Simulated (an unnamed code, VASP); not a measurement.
# Na in VASP and in the unnamed code

Contents of INCAR:

```
SYSTEM = Na
AGGAC = 1.0
AGGAX = 1.0
ALDAC = 0.0
ALDAX = 1.0
ALGO = Normal
EDIFF = 1E-6
EDIFFG = -0.01
ENCUT = 600
GGA = B5
IBRION = 2
ISIF = 3
ISMEAR = -1
LASPH = .TRUE.
LCHARG = .FALSE.
LREAL = .FALSE.
LWAVE = .FALSE.
NELM = 60
NSW = 80
PREC = Accurate
SIGMA = 0.1
```

Contents of KPOINTS:

```
k-points
0
G
  8 8 8
  0 0 0
```

POSCAR

```
Na
1.0
    0.0000000000      3.7061924832      3.7061924832
    3.7061924832      0.0000000000      3.7061924832
    3.7061924832      3.7061924832      0.0000000000
Na
2
Direct
    0.1250000000      0.1250000000      0.1250000000
    0.8750000000      0.8750000000      0.8750000000
```

Input for the unnamed code:

```yaml
crystal:
  lattice:
    - [0.0, 3.7061924832, 3.7061924832]
    - [3.7061924832, 0.0, 3.7061924832]
    - [3.7061924832, 3.7061924832, 0.0]
  atoms:
    - { symbol: Na, position: [0.125, 0.125, 0.125] }
    - { symbol: Na, position: [0.875, 0.875, 0.875] }
hamiltonian:
  xc: blyp
  pseudopotentials:
    kind: paw
    paw:
      Na: "pseudopotentials/Na.paw"
basis:
  ecutwfc: 420
  fft_grid_basis: typed
kpoints:
  mp_grid: { grid: [8, 8, 8], shift: [0, 0, 0] }
magnetization:
  spin_polarized: false
scf:
  occupations: { method: fermi_dirac, width: 0.1 }
relax:
  max_steps: 60
  f_tol: 0.01
  cell: {}
```

Alike in both runs: task relaxation of cell and atoms; functional BLYP; k mesh 8 × 8 × 8; occupations fermi-dirac, width 0.1 eV; no spin polarisation.

```csv
,VASP,unnamed code
version,VASP 6.6.1,unnamed code
potentials or method,"VASP PAW PBE potentials, release 64 (Na_pv), cutoff 600 eV","plane waves (420 eV) with PAW, scalar-relativistic"
valence electrons in the cell,14,18
```

The unnamed code gave:

- relaxed volume (Å³/atom): 62.10
- relaxed cell length with the largest relative difference (Å): 5.600

**Question.** Estimate VASP's values.

**Answer.** Relaxed volume (Å³/atom): 63.01; relaxed cell length with the largest relative difference (Å): 5.628.

VASP's potentials were made for PBE, not for BLYP. VASP's potentials hold 14 valence electrons a cell and the unnamed code's 18, so a difference there can come from the potentials and not from the codes.

Noted on VASP's run: the volume moved by over 15 %.

Cost of the runs:

- unnamed code: 6 s of wall time on 2 threads of an Intel Xeon Platinum 8375C (Ice Lake).

Each run was timed once on a shared host, so it is rough. The unnamed code's time covers its whole relaxation, of 5 steps. The unnamed code was a development build.
